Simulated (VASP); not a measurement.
# Si3Ge5 (P1) in VASP: single point with PBEsol

Aim: the single point of Si3Ge5 with PBEsol.

Everything below comes from runs of VASP 6.6.1. Logs are shortened: lines on timing, memory, paths and dates and some standing lists are left out, and cuts for length are marked.

### Step 1. The cell of the first run

The typed cell holds 64 atoms: a = 11.143 Å, b = 11.143 Å, c = 11.143 Å, α = 90.00°, β = 90.00°, γ = 90.00°.

### Step 2. Single point, PBEsol

INCAR reads:

```
SYSTEM = Si3Ge5
PREC     = Accurate       ! precision mode
ENCUT    = 550            ! plane-wave cutoff, eV
EDIFF    = 1E-6           ! SCF threshold, eV
ISMEAR   = -1             ! smearing method
SIGMA    = 0.05           ! smearing width, eV
LREAL    = Auto         
LASPH    = .True.         ! aspherical terms in the spheres
NELM     = 120            ! most SCF steps
ALGO     = Normal         ! electronic algorithm
ISIF     = 2              ! what is computed and relaxed
LWAVE    = .False.        ! write WAVECAR
LCHARG   = .False.        ! write CHGCAR
GGA      = PS             ! functional
ISYM     = -1           
NBANDS   = 366            ! bands
GGA_COMPAT= .False.
```

KPOINTS reads:

```
explicit points
1
Reciprocal
  0.25000000   0.25000000   0.25000000 1
```

POSCAR reads:

```
Si3Ge5
1.0
   11.1428370237      0.0000000000      0.0000000000
    0.0000000000     11.1428370237      0.0000000000
    0.0000000000      0.0000000000     11.1428370237
Ge Si
40 24
Direct
    0.9997040000      0.9999580000      0.0009080000
    0.0010300000      0.0026370000      0.4988180000
    0.9968500000      0.4976090000      0.9982070000
    0.9996100000      0.5005440000      0.5001070000
    0.5038240000      0.0009830000      0.0010830000
    0.5012430000      0.9977190000      0.4981580000
    0.4978480000      0.5028280000      0.0028340000
    0.4997510000      0.5001270000      0.5005490000
    0.1238330000      0.6246090000      0.1254490000
    0.6253640000      0.1257830000      0.6251030000
    0.2476220000      0.2523800000      0.0030690000
    0.2479010000      0.2522300000      0.5028840000
    0.2491780000      0.7498970000      0.9961410000
    0.2468360000      0.7470240000      0.4975890000
    0.7520570000      0.2484350000      0.0027010000
    0.7522590000      0.2525030000      0.4983900000
    0.7501230000      0.7496420000      0.0009890000
    0.7473480000      0.7479140000      0.4986140000
    0.3750160000      0.8744940000      0.1251280000
    0.3737600000      0.8731950000      0.6251150000
    0.8750080000      0.8746610000      0.6252900000
    0.2454200000      0.9997480000      0.2493370000
    0.2450390000      0.9997130000      0.7496420000
    0.2513200000      0.4982260000      0.2528260000
    0.2495470000      0.5000210000      0.7503250000
    0.7500470000      0.0003400000      0.2509480000
    0.7504330000      0.0003830000      0.7545880000
    0.7501180000      0.5002610000      0.2498850000
    0.7516780000      0.5021490000      0.7482830000
    0.3740220000      0.1259250000      0.3745630000
    0.3734720000      0.1254280000      0.8756060000
    0.9996960000      0.2511170000      0.2505070000
    0.9989130000      0.2503520000      0.7506480000
    0.9967270000      0.7519920000      0.2520590000
    0.0015330000      0.7481630000      0.7519820000
    0.5020030000      0.2524180000      0.2485160000
    0.4970870000      0.2528440000      0.7482030000
    0.5012350000      0.7482490000      0.2523320000
    0.5018700000      0.7482040000      0.7526890000
    0.6252240000      0.3759960000      0.8762360000
    0.1230320000      0.1261650000      0.1257430000
    0.1233680000      0.1265790000      0.6257870000
    0.1246240000      0.6242010000      0.6256720000
    0.6264800000      0.1256030000      0.1264930000
    0.6254020000      0.6254410000      0.1263340000
    0.6245860000      0.6247750000      0.6252670000
    0.3748980000      0.3759970000      0.1260170000
    0.3738320000      0.3771210000      0.6247190000
    0.8747330000      0.3751040000      0.1259840000
    0.8757280000      0.3760230000      0.6250730000
    0.8740670000      0.8760800000      0.1255810000
    0.3754160000      0.6243700000      0.3758510000
    0.3746020000      0.6247410000      0.8749740000
    0.8754790000      0.1262230000      0.3743700000
    0.8759250000      0.1253460000      0.8767870000
    0.8739840000      0.6248970000      0.3756290000
    0.8747630000      0.6252070000      0.8754680000
    0.1244060000      0.3753030000      0.3765030000
    0.1242810000      0.3752820000      0.8752040000
    0.1234460000      0.8753400000      0.3753280000
    0.1234110000      0.8754440000      0.8754200000
    0.6254950000      0.3764930000      0.3751690000
    0.6257280000      0.8743800000      0.3744260000
    0.6258390000      0.8746150000      0.8767650000
```

Potentials or basis: VASP PAW PBE potentials, release 64 (Ge_d, Si).

Run with:

```bash
$ cat potpaw_PBE.64/Ge_d/POTCAR potpaw_PBE.64/Si/POTCAR > POTCAR
$ mpirun -np 1 vasp_std > vasp.out
```

OUTCAR:

```text
SYSTEM = Si3Ge5
   PREC = Accurate
   ENCUT = 550
   EDIFF = 1E-6
   ISMEAR = -1
   LREAL = Auto
   LASPH = .True.
   NELM = 120
   ISIF = 2
   GGA = PS
   ISYM = -1

 ion  position               nearest neighbor table
   1  1.000  1.000  0.001-  55 2.40  61 2.40  51 2.41  41 2.41
   2  0.001  0.003  0.499-  60 2.40  42 2.40  54 2.40  21 2.45
   3  0.997  0.498  0.998-  49 2.40  57 2.40  59 2.40   9 2.45
   4  1.000  0.501  0.500-  50 2.40  58 2.40  43 2.41  56 2.41
   5  0.504  0.001  0.001-  44 2.40  64 2.40  19 2.44  31 2.45
   6  0.501  0.998  0.498-  63 2.39  20 2.44  30 2.44  10 2.44
[... 56 lines left out ...]
  63  0.626  0.874  0.374-   6 2.39  18 2.40  38 2.40  26 2.40
  64  0.626  0.875  0.877-  27 2.40   5 2.40  17 2.40  39 2.41

IMPORTANT INFORMATION: All symmetrisations will be switched off!
NOSYMM: (Re-)initialisation of all symmetry stuff for point group C_1.

----------------------------------------------------------------------------------------

                                     Primitive cell

  volume of cell :    1383.5260

  direct lattice vectors                    reciprocal lattice vectors
    11.142837024  0.000000000  0.000000000     0.089743752  0.000000000  0.000000000
     0.000000000 11.142837024  0.000000000     0.000000000  0.089743752  0.000000000
     0.000000000  0.000000000 11.142837024     0.000000000  0.000000000  0.089743752

  length of vectors
    11.142837024 11.142837024 11.142837024     0.089743752  0.089743752  0.089743752

  position of ions in fractional coordinates (direct lattice)
     0.999704000  0.999958000  0.000908000
     0.001030000  0.002637000  0.498818000
     0.996850000  0.497609000  0.998207000
     0.999610000  0.500544000  0.500107000
     0.503824000  0.000983000  0.001083000
     0.501243000  0.997719000  0.498158000
[... 56 lines left out ...]
     0.625728000  0.874380000  0.374426000
     0.625839000  0.874615000  0.876765000

  ion indices of the primitive-cell ions
   primitive index   ion index
                 1           1
                 2           2
                 3           3
                 4           4
                 5           5
                 6           6
[... 56 lines left out ...]
                63          63
                64          64

----------------------------------------------------------------------------------------

 KPOINTS: explicit points

Read explicit list of k-points.

 Found      1 k-points:

 Following reciprocal coordinates:
            Coordinates               Weight
  0.250000  0.250000  0.250000      1.000000
   k-points           NKPTS =      1   k-points in BZ     NKDIM =      1   number of bands    NBANDS=    366
   number of dos      NEDOS =    301   number of ions     NIONS =     64
   total plane-waves  NPLWV = 729000
   dimension x,y,z NGX =    90 NGY =   90 NGZ =   90
   dimension x,y,z NGXF=   180 NGYF=  180 NGZF=  180
   ions per type =              40  24
   NGX,Y,Z   is equivalent  to a cutoff of  13.43, 13.43, 13.43 a.u.
   NGXF,Y,Z  is equivalent  to a cutoff of  26.86, 26.86, 26.86 a.u.
 SYSTEM =  Si3Ge5
   PREC   = accura    normal or accurate (medium, high low for compatibility)
   ISTART =      0    job   : 0-new  1-cont  2-samecut
   ICHARG =      2    charge: 1-file 2-atom 10-const
   ISPIN  =      1    spin polarized calculation?
   LNONCOLLINEAR =      F non collinear calculations
   LSORBIT =      F    spin-orbit coupling
   LASPH  =      T    aspherical Exc in radial PAW
   ENCUT  =  550.0 eV  40.42 Ry    6.36 a.u.  21.31 21.31 21.31*2*pi/ulx,y,z
   NELM   =    120;   NELMIN=  2; NELMDL= -5     # of ELM steps
   EDIFF  = 0.1E-05   stopping-criterion for ELM
   LREAL  =      T    real-space projection
   EDIFFG = 0.1E-04   stopping-criterion for IOM
   NSW    =      0    number of steps for IOM
   IBRION =     -1    ionic relax: 0-MD 1-quasi-New 2-CG
   NFREE  =      0    steps in history (QN), initial steepest desc. (CG)
   ISIF   =      2    stress and relaxation
   ISYM   =     -1    0-nonsym 1-usesym 2-fastsym
   POTIM  = 0.5000    time-step for ionic-motion
   TEBEG  =    0.0;   TEEND  =   0.0 temperature during run
   PSTRESS=    0.0 pullay stress
   NELECT =     656.0000    total number of electrons
   NUPDOWN=      -1.0000    fix difference up-down
   EMIN   =  10.00;   EMAX   =-10.00  energy-range for DOS
   EFERMI =   0.00;   METHOD = LEGACY
   ISMEAR =    -1;   SIGMA  =   0.05  broadening in eV -4-tet -1-fermi 0-gaus
   EFERMI_NEDOS =   21; number of points for ismear=-14 and -15
   IALGO  =     38    algorithm
   IMIX   =      4    mixing-type and parameters
     AMIX     =   0.40;   BMIX     =  1.00
     AMIX_MAG =   1.60;   BMIX_MAG =  1.00
  volume/ion in A,a.u.               =      21.62       145.88
  Fermi-wavevector in a.u.,A,eV,Ry     =   1.276577  2.412381 22.172717  1.629649
  Thomas-Fermi vector in A             =   2.409225
   LORBIT       =      0    0 simple, 1 ext, 2 COOP (PROOUT), +10 PAW based schemes
   GGA     = PS    functional components
   LHFCALC =     F    Hartree Fock is set to
   AEXX    =    0.0000 exact exchange contribution
   IVDW    =     0    specifies the selected vdW correction
   LEPSILON=     F    determine dielectric tensor
   LRPA    =     F    only Hartree local field effects (RPA)
 non-spin polarized calculation
  energy-cutoff  :      550.00
  volume of cell :     1383.53
 maximum number of plane-waves:     40549
 NGX is ok and might be reduce to    90

 number of electron     655.9999915 magnetization

 Free energy of the ion-electron system (eV)
  ---------------------------------------------------
  ext. energy  EPLUGINS =         0.00000000
  ---------------------------------------------------
  free energy    TOTEN  =      -334.45295795 eV

  energy without entropy =     -334.45283477  energy(sigma->0) =     -334.45289636

 E-fermi :   5.4027     XC(G=0):  -9.9413

 val. band max:        4.8752704867   @ k =   0.2500   0.2500   0.2500
 cond. band min:       5.9304539431   @ k =   0.2500   0.2500   0.2500
 fundamental gap:      1.0551834564
 Fermi energy:         5.4026894363

 k-point     1 :       0.2500    0.2500    0.2500
  band No.  band energies     occupation
      1     -19.4074      2.00000
      2     -19.4063      2.00000
      3     -19.4046      2.00000
      4     -19.3992      2.00000
      5     -19.3967      2.00000
      6     -19.3922      2.00000
[... 332 lines left out ...]
    339       6.8501      0.00000
    340       6.8646      0.00000
 [bands above 340 left out]

------------------------ aborting loop because EDIFF is reached ----------------------------------------

  FORCE on cell =-STRESS in cart. coord.  units (eV):
  Direction    XX          YY          ZZ          XY          YZ          ZX
  --------------------------------------------------------------------------------------
  -------------------------------------------------------------------------------------
  Total       -0.1284790     -0.1168574     -0.1274357     -9.1984486     -9.2184841     -9.3218775
  in kB       -0.1487837     -0.1353254     -0.1475755    -10.6521637    -10.6753656    -10.7950992
  external PRESSURE =      -0.1438949 kB  Pullay stress =       0.0000000 kB

 VOLUME and BASIS-vectors are now :
 -----------------------------------------------------------------------------
  energy-cutoff  :      550.00
  volume of cell :     1383.53
      direct lattice vectors                 reciprocal lattice vectors
    11.142837024  0.000000000  0.000000000     0.089743752  0.000000000  0.000000000
     0.000000000 11.142837024  0.000000000     0.000000000  0.089743752  0.000000000
     0.000000000  0.000000000 11.142837024     0.000000000  0.000000000  0.089743752

 POSITION                                       TOTAL-FORCE (eV/Angst)
 -----------------------------------------------------------------------------------
     11.13954     11.14237      0.01012        -0.009890      0.005694      0.001354
      0.01148      0.02938      5.55825         0.001167      0.007812     -0.002769
     11.10774      5.54478     11.12286        -0.004057      0.001922     -0.003800
     11.13849      5.57748      5.57261        -0.009466     -0.000583      0.006149
      5.61403      0.01095      0.01207         0.001937      0.002635     -0.004967
      5.58527     11.11742      5.55089        -0.004263      0.008326      0.001558
[... 56 lines left out ...]
      6.97239      9.74307      4.17217         0.003532      0.001191      0.004614
      6.97362      9.74569      9.76965         0.008429     -0.013204      0.008784
 -----------------------------------------------------------------------------------
    total drift:                               -0.001655      0.002687      0.003895

  FREE ENERGIE OF THE ION-ELECTRON SYSTEM (eV)
  ---------------------------------------------------
  free  energy   TOTEN  =      -334.4529579462 eV

  energy  without entropy=     -334.4528347672  energy(sigma->0) =     -334.45289636
```

Wall time 14 min (1 thread of AMD EPYC 9R45 (Zen 5), shared host); peak memory 1.5 GiB.

What came out:

```
Free energy            : -334.4530 eV
Pressure               : 0.0 GPa
Largest force          : 0.020 eV/Å
Band gap on the k mesh : 1.06 eV
```

Forces on the atoms (eV/Å):
```
Ge  -0.010  0.006  0.001
Ge   0.001  0.008 -0.003
Ge  -0.004  0.002 -0.004
Ge  -0.009 -0.001  0.006
Ge   0.002  0.003 -0.005
Ge  -0.004  0.008  0.002
Ge  -0.006 -0.005  0.004
Ge   0.001 -0.003 -0.004
Ge  -0.008 -0.009  0.005
Ge   0.007  0.007 -0.017
Ge   0.002  0.010 -0.006
Ge  -0.002 -0.002 -0.003
Ge  -0.003  0.000 -0.007
Ge  -0.006  0.008 -0.002
Ge   0.004  0.006 -0.005
Ge  -0.003  0.006 -0.001
Ge   0.005  0.012  0.004
Ge  -0.006 -0.006 -0.008
Ge  -0.001 -0.007  0.001
Ge   0.004 -0.017  0.002
Ge  -0.002 -0.004 -0.003
Ge  -0.009  0.009  0.003
Ge   0.003  0.011 -0.006
Ge   0.008  0.001 -0.002
Ge  -0.005  0.007  0.005
Ge  -0.001  0.002 -0.011
Ge   0.002  0.012  0.007
Ge  -0.007  0.002  0.002
Ge   0.017  0.000  0.002
Ge   0.009  0.007 -0.003
Ge  -0.006  0.010  0.008
Ge   0.003 -0.002  0.000
Ge  -0.003  0.005 -0.003
Ge   0.007  0.010 -0.001
Ge   0.001 -0.013  0.004
Ge  -0.003  0.008 -0.004
Ge   0.002 -0.010 -0.001
Ge   0.007 -0.004  0.003
Ge  -0.004  0.011 -0.005
Ge  -0.001  0.009  0.002
Si  -0.001 -0.006 -0.006
Si  -0.006 -0.005  0.009
Si   0.005 -0.003 -0.009
Si  -0.005 -0.003  0.002
Si   0.006 -0.010 -0.014
Si   0.009 -0.001  0.001
Si   0.006 -0.006  0.010
Si  -0.004 -0.004  0.001
Si   0.000  0.001 -0.003
Si   0.002 -0.003  0.001
Si  -0.004 -0.019 -0.001
Si  -0.017 -0.006  0.004
Si   0.012 -0.003  0.005
Si  -0.004 -0.001  0.014
Si   0.005 -0.002 -0.003
Si   0.007 -0.004 -0.001
Si  -0.010 -0.003  0.009
Si  -0.001  0.011 -0.006
Si  -0.002 -0.008  0.001
Si   0.007 -0.010  0.004
Si   0.000  0.004  0.006
Si   0.004 -0.008  0.003
Si   0.004  0.001  0.005
Si   0.008 -0.013  0.009
```

Levels at points of the mesh, in eV from the valence-band top:
| k point | band 324 | band 325 | band 326 | band 327 | band 328 | band 329 | band 330 | band 331 | band 332 | band 333 |
| --- | --- | --- | --- | --- | --- | --- | --- | --- | --- | --- |
| (0.25, 0.25, 0.25) | -0.59 | -0.55 | -0.52 | 0.00 | 0.00 | 1.06 | 1.09 | 1.12 | 1.14 | 1.50 |

Caveat: the PAW data sets were made with another functional, which shifts forces and pressure a little; a shifted mesh leaves out Γ, where band edges can lie. A k mesh can miss the band edges.
